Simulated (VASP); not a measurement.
# ScB (P1) in VASP: notebook

The runs below take ScB through single point, with PBE.

Everything below comes from runs of VASP 6.6.1. Logs are shortened: lines on timing, memory, paths and dates and some standing lists are left out, and cuts for length are marked.

**1. The cell of the first run**

The typed cell holds 2 atoms: a = 2.706 Å, b = 2.706 Å, c = 3.539 Å, α = 90.00°, β = 90.00°, γ = 90.00°.

**2. Single point, PBE**

Input file INCAR:

```
ALGO     = Normal         # electronic algorithm
EDIFF    = 1E-6           # SCF threshold, eV
ENCUT    = 500            # plane-wave cutoff, eV
GGA      = PE             # functional
GGA_COMPAT= False        
ISIF     = 2              # what is computed and relaxed
ISMEAR   = -1             # smearing method
LASPH    = True           # aspherical terms in the spheres
LCHARG   = False          # write CHGCAR
LREAL    = False          # projectors in reciprocal space
LWAVE    = False          # write WAVECAR
NBANDS   = 14             # bands
NELM     = 120            # most SCF steps
PREC     = Accurate       # precision mode
SIGMA    = 0.05           # smearing width, eV
```

Input file KPOINTS:

```
k-points
0
Gamma
  7 7 6
```

Input file POSCAR:

```
ScB
1.0
    2.7062974700      0.0000000000      0.0000000000
    0.0000000000      2.7062974700      0.0000000000
    0.0000000000      0.0000000000      3.5391557800
Sc B
1 1
Direct
    0.5040280000      0.5067420000      0.5077400000
   -0.0143200000     -0.0083190000     -0.0125700000
```

Potentials or basis: VASP PAW PBE potentials, release 64 (Sc_sv, B).

Started as:

```bash
$ cat potpaw_PBE.64/Sc_sv/POTCAR potpaw_PBE.64/B/POTCAR > POTCAR
$ mpirun -np 1 vasp_std > vasp.out
```

OUTCAR:

```text
EDIFF = 1E-6
   ENCUT = 500
   GGA = PE
   ISIF = 2
   ISMEAR = -1
   LASPH = True
   LREAL = False
   NELM = 120
   PREC = Accurate

 ion  position               nearest neighbor table
   1  0.504  0.507  0.508-   2 2.51   2 2.55   2 2.56   2 2.61   2 2.61   2 2.65   2 2.66   2 2.70

   2  0.986  0.992  0.987-   1 2.51   1 2.55   1 2.56   1 2.61   1 2.61   1 2.65   1 2.66   1 2.70

  LATTYP: Found a simple tetragonal cell.
 ALAT       =     2.7062974700
 C/A-ratio  =     1.3077482499

  Lattice vectors:

 A1 = (   2.7062974700,   0.0000000000,   0.0000000000)
 A2 = (   0.0000000000,   2.7062974700,   0.0000000000)
 A3 = (   0.0000000000,   0.0000000000,   3.5391557800)

Analysis of symmetry for initial positions (statically):
=====================================================================
 Subroutine PRICEL returns:
 Original cell was already a primitive cell.

 Routine SETGRP: Setting up the symmetry group for a
 simple tetragonal supercell.

 Subroutine GETGRP returns: Found  1 space group operations
 (whereof  1 operations were pure point group operations)
 out of a pool of 16 trial point group operations.

The static configuration has the point symmetry C_1 .

Analysis of symmetry for dynamics (positions and initial velocities):
=====================================================================
 Subroutine PRICEL returns:
 Original cell was already a primitive cell.

 Routine SETGRP: Setting up the symmetry group for a
 simple tetragonal supercell.

 Subroutine GETGRP returns: Found  1 space group operations
 (whereof  1 operations were pure point group operations)
 out of a pool of 16 trial point group operations.

The dynamic configuration has the point symmetry C_1 .

 Subroutine INISYM returns: Found  1 space group operations
 (whereof  1 operations are pure point group operations),
 and found     1 'primitive' translations

----------------------------------------------------------------------------------------

                                     Primitive cell

  volume of cell :      25.9209

  direct lattice vectors                    reciprocal lattice vectors
     2.706297470  0.000000000  0.000000000     0.369508530  0.000000000  0.000000000
     0.000000000  2.706297470  0.000000000     0.000000000  0.369508530  0.000000000
     0.000000000  0.000000000  3.539155780     0.000000000  0.000000000  0.282553259

  length of vectors
     2.706297470  2.706297470  3.539155780     0.369508530  0.369508530  0.282553259

  position of ions in fractional coordinates (direct lattice)
     0.504028000  0.506742000  0.507740000
     0.985680000  0.991681000  0.987430000

  ion indices of the primitive-cell ions
   primitive index   ion index
                 1           1
                 2           2

----------------------------------------------------------------------------------------

 KPOINTS: k-points

Automatic generation of k-mesh.
 Grid dimensions read from file:
 generate k-points for:    7    7    6

 Generating k-lattice:

  Cartesian coordinates                     Fractional coordinates (reciprocal lattice)
     0.052786933  0.000000000  0.000000000     0.142857143  0.000000000  0.000000000
     0.000000000  0.052786933  0.000000000     0.000000000  0.142857143  0.000000000
     0.000000000  0.000000000  0.047092210     0.000000000  0.000000000  0.166666667

  Length of vectors
     0.052786933  0.052786933  0.047092210

  Shift w.r.t. Gamma in fractional coordinates (k-lattice)
     0.000000000  0.000000000  0.000000000

 Subroutine IBZKPT returns following result:
 ===========================================

 Found    148 irreducible k-points:

 Following reciprocal coordinates:
            Coordinates               Weight
  0.000000  0.000000  0.000000      1.000000
  0.142857  0.000000  0.000000      2.000000
  0.000000  0.142857  0.000000      2.000000
  0.285714  0.000000  0.000000      2.000000
  0.000000  0.285714  0.000000      2.000000
  0.428571  0.000000  0.000000      2.000000
[... 16 lines left out ...]
  0.285714  0.428571  0.000000      2.000000
  0.428571  0.428571  0.000000      2.000000
 [... further k-points ...]
   k-points           NKPTS =    148   k-points in BZ     NKDIM =    148   number of bands    NBANDS=     14
   number of dos      NEDOS =    301   number of ions     NIONS =      2
   total plane-waves  NPLWV =  11200
   dimension x,y,z NGX =    20 NGY =   20 NGZ =   28
   dimension x,y,z NGXF=    40 NGYF=   40 NGZF=   56
   ions per type =               1   1
   NGX,Y,Z   is equivalent  to a cutoff of  12.29, 12.29, 13.15 a.u.
   NGXF,Y,Z  is equivalent  to a cutoff of  24.57, 24.57, 26.31 a.u.
 SYSTEM =  unknown system
   PREC   = accura    normal or accurate (medium, high low for compatibility)
   ISTART =      0    job   : 0-new  1-cont  2-samecut
   ICHARG =      2    charge: 1-file 2-atom 10-const
   ISPIN  =      1    spin polarized calculation?
   LNONCOLLINEAR =      F non collinear calculations
   LSORBIT =      F    spin-orbit coupling
   LASPH  =      T    aspherical Exc in radial PAW
   ENCUT  =  500.0 eV  36.75 Ry    6.06 a.u.   4.93  4.93  6.45*2*pi/ulx,y,z
   NELM   =    120;   NELMIN=  2; NELMDL= -5     # of ELM steps
   EDIFF  = 0.1E-05   stopping-criterion for ELM
   LREAL  =      F    real-space projection
   EDIFFG = 0.1E-04   stopping-criterion for IOM
   NSW    =      0    number of steps for IOM
   IBRION =     -1    ionic relax: 0-MD 1-quasi-New 2-CG
   NFREE  =      0    steps in history (QN), initial steepest desc. (CG)
   ISIF   =      2    stress and relaxation
   ISYM   =      2    0-nonsym 1-usesym 2-fastsym
   POTIM  = 0.5000    time-step for ionic-motion
   TEBEG  =    0.0;   TEEND  =   0.0 temperature during run
   PSTRESS=    0.0 pullay stress
   NELECT =      14.0000    total number of electrons
   NUPDOWN=      -1.0000    fix difference up-down
   EMIN   =  10.00;   EMAX   =-10.00  energy-range for DOS
   EFERMI =   0.00;   METHOD = LEGACY
   ISMEAR =    -1;   SIGMA  =   0.05  broadening in eV -4-tet -1-fermi 0-gaus
   EFERMI_NEDOS =   21; number of points for ismear=-14 and -15
   IALGO  =     38    algorithm
   IMIX   =      4    mixing-type and parameters
     AMIX     =   0.40;   BMIX     =  1.00
     AMIX_MAG =   1.60;   BMIX_MAG =  1.00
  volume/ion in A,a.u.               =      12.96        87.46
  Fermi-wavevector in a.u.,A,eV,Ry     =   1.333216  2.519413 24.183887  1.777466
  Thomas-Fermi vector in A             =   2.462092
   LORBIT       =      0    0 simple, 1 ext, 2 COOP (PROOUT), +10 PAW based schemes
   GGA     = PE    functional components
   LHFCALC =     F    Hartree Fock is set to
   AEXX    =    0.0000 exact exchange contribution
   IVDW    =     0    specifies the selected vdW correction
   LEPSILON=     F    determine dielectric tensor
   LRPA    =     F    only Hartree local field effects (RPA)
 non-spin polarized calculation
  energy-cutoff  :      500.00
  volume of cell :       25.92
 maximum number of plane-waves:       675
   NGX =  9   NGY =  9   NGZ = 13

 number of electron      14.0000000 magnetization

 Free energy of the ion-electron system (eV)
  ---------------------------------------------------
  ext. energy  EPLUGINS =         0.00000000
  ---------------------------------------------------
  free energy    TOTEN  =       -12.67048552 eV

  energy without entropy =      -12.66034369  energy(sigma->0) =      -12.66541460

 E-fermi :   5.4973     XC(G=0): -11.4072

 val. band max:        5.4952087870   @ k =   0.2857   0.2857   0.1667
 cond. band min:       5.5109880047   @ k =   0.2857  -0.2857   0.1667
 fundamental gap:      0.0157792177
 Fermi energy:         5.4973271469

 k-point     1 :       0.0000    0.0000    0.0000
  band No.  band energies     occupation
      1     -43.4455      2.00000
      2     -21.9647      2.00000
      3     -21.5579      2.00000
      4     -21.5578      2.00000
      5      -3.9515      2.00000
      6       4.6145      2.00000
      7       5.1071      1.99918
      8       5.8534      0.00161
      9       9.6722      0.00000
     10       9.6748      0.00000
     11      10.5200      0.00000
     12      10.5582      0.00000
     13      10.7932      0.00000
     14      15.4441      0.00000

 k-point     2 :       0.1429    0.0000    0.0000
  band No.  band energies     occupation
      1     -43.4134      2.00000
      2     -21.9358      2.00000
      3     -21.7861      2.00000
      4     -21.5377      2.00000
      5      -3.5399      2.00000
      6       4.8531      1.99999
      7       5.2060      1.99412
      8       5.4728      1.24011
      9       9.4181      0.00000
     10       9.4866      0.00000
     11       9.8563      0.00000
     12      10.3008      0.00000
     13      11.6152      0.00000
     14      15.4458      0.00000

 k-point     3 :       0.0000    0.1429    0.0000
  band No.  band energies     occupation
      1     -43.4134      2.00000
      2     -21.9358      2.00000
      3     -21.7860      2.00000
      4     -21.5378      2.00000
      5      -3.5398      2.00000
      6       4.8528      1.99999
      7       5.2062      1.99410
      8       5.4724      1.24418
      9       9.4116      0.00000
     10       9.4908      0.00000
     11       9.8569      0.00000
     12      10.3024      0.00000
     13      11.6169      0.00000
     14      15.4458      0.00000

 k-point     4 :       0.2857    0.0000    0.0000
  band No.  band energies     occupation
      1     -43.3404      2.00000
      2     -22.2761      2.00000
      3     -21.8698      2.00000
      4     -21.4924      2.00000
      5      -2.3883      2.00000
      6       4.0777      2.00000
      7       4.5309      2.00000
      8       5.5912      0.26521
      9       8.5257      0.00000
     10       9.5549      0.00000
     11       9.9853      0.00000
     12      11.4435      0.00000
     13      12.5153      0.00000
     14      15.0626      0.00000

 k-point     5 :       0.0000    0.2857    0.0000
  band No.  band energies     occupation
      1     -43.3404      2.00000
      2     -22.2760      2.00000
      3     -21.8698      2.00000
      4     -21.4925      2.00000
      5      -2.3881      2.00000
      6       4.0780      2.00000
      7       4.5294      2.00000
      8       5.5899      0.27134
      9       8.5283      0.00000
     10       9.5524      0.00000
     11       9.9853      0.00000
[... 276 lines left out ...]
 k-point    22 :      -0.4286    0.2857    0.0000
  band No.  band energies     occupation
      1     -43.1816      2.00000
      2     -22.5319      2.00000
      3     -22.1178      2.00000
      4     -21.7348      2.00000
      5       0.0749      2.00000
      6       2.9860      2.00000
      7       5.1453      1.99825
      8       5.3683      1.85913
      9       7.8300      0.00000
     10       8.0034      0.00000
     11      10.5907      0.00000
     12      10.9968      0.00000
     13      11.3111      0.00000
     14      15.9358      0.00000

 k-point    23 :       0.2857    0.4286    0.0000
  band No.  band energies     occupation
      1     -43.1816      2.00000
      2     -22.5318      2.00000
      3     -22.1179      2.00000
      4     -21.7348      2.00000
      5       0.0753      2.00000
      6       2.9862      2.00000
      7       5.1405      1.99841
      8       5.3658      1.86556
      9       7.8355      0.00000
     10       8.0061      0.00000
     11      10.5920      0.00000
     12      10.9991      0.00000
     13      11.3111      0.00000
     14      15.9338      0.00000

 k-point    24 :       0.4286    0.4286    0.0000
  band No.  band energies     occupation
      1     -43.1255      2.00000
      2     -22.4696      2.00000
      3     -22.4604      2.00000
      4     -21.6890      2.00000
      5       0.5311      2.00000
      6       3.9530      2.00000
      7       4.5260      2.00000
      8       6.2995      0.00000
      9       7.1103      0.00000
     10       7.6282      0.00000
     11       9.4418      0.00000
     12       9.9002      0.00000
     13      11.6215      0.00000
     14      16.1402      0.00000

 [... further k-points ...]

------------------------ aborting loop because EDIFF is reached ----------------------------------------

  FORCE on cell =-STRESS in cart. coord.  units (eV):
  Direction    XX          YY          ZZ          XY          YZ          ZX
  --------------------------------------------------------------------------------------
  -------------------------------------------------------------------------------------
  Total        1.0808037      1.0796770     -2.2651819      0.0158910      0.0403471      0.0489193
  in kB       66.8046453     66.7350069   -140.0112492      0.9822282      2.4938578      3.0237116
  external PRESSURE =      -2.1571990 kB  Pullay stress =       0.0000000 kB

 VOLUME and BASIS-vectors are now :
 -----------------------------------------------------------------------------
  energy-cutoff  :      500.00
  volume of cell :       25.92
      direct lattice vectors                 reciprocal lattice vectors
     2.706297470  0.000000000  0.000000000     0.369508530  0.000000000  0.000000000
     0.000000000  2.706297470  0.000000000     0.000000000  0.369508530  0.000000000
     0.000000000  0.000000000  3.539155780     0.000000000  0.000000000  0.282553259

 POSITION                                       TOTAL-FORCE (eV/Angst)
 -----------------------------------------------------------------------------------
      1.36405      1.37139      1.79697        -0.202844     -0.166728     -0.322553
      2.66754      2.68378      3.49467         0.202844      0.166728      0.322553
 -----------------------------------------------------------------------------------
    total drift:                               -0.000015     -0.000009      0.000133

  FREE ENERGIE OF THE ION-ELECTRON SYSTEM (eV)
  ---------------------------------------------------
  free  energy   TOTEN  =       -12.6704855235 eV

  energy  without entropy=      -12.6603436855  energy(sigma->0) =      -12.66541460
```

Run time: 49 s. Hardware: 1 thread of Intel Xeon (Emerald Rapids), shared host; peak memory 0.17 GiB.

What came out:

```yaml
Free_energy: -12.6705 eV
Pressure: -0.2 GPa
Largest_force: 0.416 eV/Å
Band_gap_on_the_k_mesh: zero (bands 7 and 8 overlap by 1.03 eV)
```

Forces in eV/Å, atoms in the order of the input:
```
Sc  -0.203 -0.167 -0.323
B    0.203  0.167  0.323
```

Stress tensor (GPa, compression positive):
```
  6.68   0.10   0.30
  0.10   6.67   0.25
  0.30   0.25 -14.00
```

Caveat: the stress differs along the axes, from -14 to 7 GPa.

**3. Single point, PBE**

Input file INCAR:

```
SYSTEM = ScB
PREC = Accurate ; ENCUT = 500
EDIFF = 1E-6 ; ISMEAR = -1
SIGMA = 0.05 ; LREAL = .FALSE.
LASPH = .TRUE. ; NELM = 120
ALGO = Normal ; ISIF = 2
LWAVE = .FALSE. ; LCHARG = .FALSE.
GGA = PE ; NBANDS = 14
GGA_COMPAT = .FALSE.
```

Input file KPOINTS:

```
Automatic mesh
0
G
  7 7 6
  0 0 0
```

POSCAR is that of step 2.

Potentials or basis: VASP PAW PBE potentials, release 64 (Sc_sv, B).

Started as:

```bash
$ cat potpaw_PBE.64/Sc_sv/POTCAR potpaw_PBE.64/B/POTCAR > POTCAR
$ mpirun -np 1 vasp_std > vasp.out
```

It took 29 s on 1 thread of Intel Xeon (Emerald Rapids), shared host; peak memory 0.17 GiB.

The run converged. Its results:

```
Free energy            : -12.6705 eV
Pressure               : -0.2 GPa
Largest force          : 0.416 eV/Å
Band gap on the k mesh : zero (bands 7 and 8 overlap by 1.03 eV)
```

Forces in eV/Å, atoms in the order of the input:
```
Sc  -0.203 -0.167 -0.323
B    0.203  0.167  0.323
```

Stress tensor (GPa, compression positive):
```
  6.68   0.10   0.30
  0.10   6.67   0.25
  0.30   0.25 -14.00
```

Levels at points of the mesh, in eV from the Fermi level:
| k point | band 3 | band 4 | band 5 | band 6 | band 7 | band 8 | band 9 | band 10 | band 11 | band 12 |
| --- | --- | --- | --- | --- | --- | --- | --- | --- | --- | --- |
| (0.00, 0.00, 0.00) | -27.06 | -27.06 | -9.45 | -0.88 | -0.39 | 0.36 | 4.17 | 4.18 | 5.02 | 5.06 |
| (0.00, 0.00, 0.50) | -27.05 | -27.05 | -7.58 | -4.86 | -0.15 | 2.25 | 2.26 | 2.74 | 5.29 | 8.07 |

Caveat: the stress differs along the axes, from -14 to 7 GPa.
